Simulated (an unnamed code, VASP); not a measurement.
**V in VASP and in the unnamed code**

```
CELL_PARAMETERS angstrom
-1.46365 1.46365 1.46365
1.46365 -1.46365 1.46365
1.46365 1.46365 -1.46365
ATOMIC_POSITIONS crystal
V 0.00000 0.00000 0.00000
```

Alike in both runs: task single point; functional LDA; k mesh 15 × 15 × 15; no spin polarisation.

|  | VASP | unnamed code |
| --- | --- | --- |
| version | VASP 6.6.1 | unnamed code |
| potentials or method | VASP PAW LDA potentials, release 64 (V_sv), cutoff 520 eV | plane waves (420 eV) with PAW, scalar-relativistic |
| occupations | methfessel-paxton of order 1, width 0.01 eV | cold, width 0.01 eV |
| valence electrons in the cell | 13 | 13 |

|  | VASP | unnamed code | unnamed code less VASP |
| --- | --- | --- | --- |
| pressure (GPa) | 0.1 | -0.5 | -0.57 |

LDA's correlation is that of Perdew and Zunger in VASP and of Perdew and Wang (1992) in the unnamed code.

Cost of the runs:

|  | VASP | unnamed code |
| --- | --- | --- |
| wall time | not given | 0.6 s |
| run on | 1 core | 2 threads |
| processor | Intel Xeon 8259CL | Arm Neoverse V2 |
| launch command | `mpirun -np 1 vasp_std > vasp.out` | `dft run input.yaml --threads 2 --pin off --max-ram 5120MiB --backend cpu --events-out ev --progress --plain --runs-dir out` |

Each run was timed once on a host shared with other jobs, which can slow it. A time includes anything else that the run computed. The unnamed code was a development build.
